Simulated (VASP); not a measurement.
Set up this calculation in VASP 6.6.1, as the native input.

- Task: single point
- Functional: PBE
- Potentials or basis: VASP PAW PBE potentials, release 64 (V_sv, O)
- Cutoff: 600 eV
- k mesh: 6 × 6 × 6
- Occupations: gaussian, width 0.05 eV
- Spin: no spin polarisation
- Dipole correction: no
- Further INCAR settings: ALGO = Normal; EDIFF = 1e-06; NBANDS = 55

The structure of V2O3 lies in POSCAR:

```
V2O3
1.0
    2.4259268849      1.4006095401      4.7705933068
   -2.4259268849      1.4006095401      4.7705933068
    0.0000000000     -2.8012190801      4.7705933068
V O
4 6
Direct
    0.3402853339      0.3402853339      0.3402853339
    0.1597146661      0.1597146661      0.1597146661
    0.6597146661      0.6597146661      0.6597146661
    0.8402853339      0.8402853339      0.8402853339
    0.5744492821      0.9255507179      0.2500000000
    0.2500000000      0.5744492821      0.9255507179
    0.9255507179      0.2500000000      0.5744492821
    0.4255507179      0.0744492821      0.7500000000
    0.7500000000      0.4255507179      0.0744492821
    0.0744492821      0.7500000000      0.4255507179
```

These files were run (other wordings do the same):

INCAR

```
PREC     = Accurate       # precision mode
ENCUT    = 600            # plane-wave cutoff, eV
EDIFF    = 1E-6           # SCF threshold, eV
ISMEAR   = 0              # smearing method
SIGMA    = 0.05           # smearing width, eV
LREAL    = False          # projectors in reciprocal space
LASPH    = True           # aspherical terms in the spheres
NELM     = 120            # most SCF steps
ALGO     = Normal         # electronic algorithm
ISIF     = 2              # what is computed and relaxed
LWAVE    = False          # write WAVECAR
LCHARG   = False          # write CHGCAR
GGA      = PE             # functional
NBANDS   = 55             # bands
GGA_COMPAT= False
```

KPOINTS

```
regular mesh
0
Gamma
  6 6 6
```

Potentials or basis: VASP PAW PBE potentials, release 64 (V_sv, O).

Run with:

```console
$ cat potpaw_PBE.64/V_sv/POTCAR potpaw_PBE.64/O/POTCAR > POTCAR
$ mpirun -np 1 vasp_std > vasp.out
```

Results of the run:

* Pressure: -2.3 GPa
* Largest force: 0.186 eV/Å
* Band gap on the k mesh: zero (bands 44 and 45 overlap by 0.16 eV)

Caveat: the run has no spin polarisation; semilocal functionals often make such compounds metallic where correlation or magnetic order opens a gap, which also shifts bond lengths.

Run time: 4.4 min on 1 thread of Intel(R) Xeon(R) Platinum 8259CL CPU @ 2.50GHz (Skylake/Cascade Lake) (shared host), peak memory 0.4 GiB.
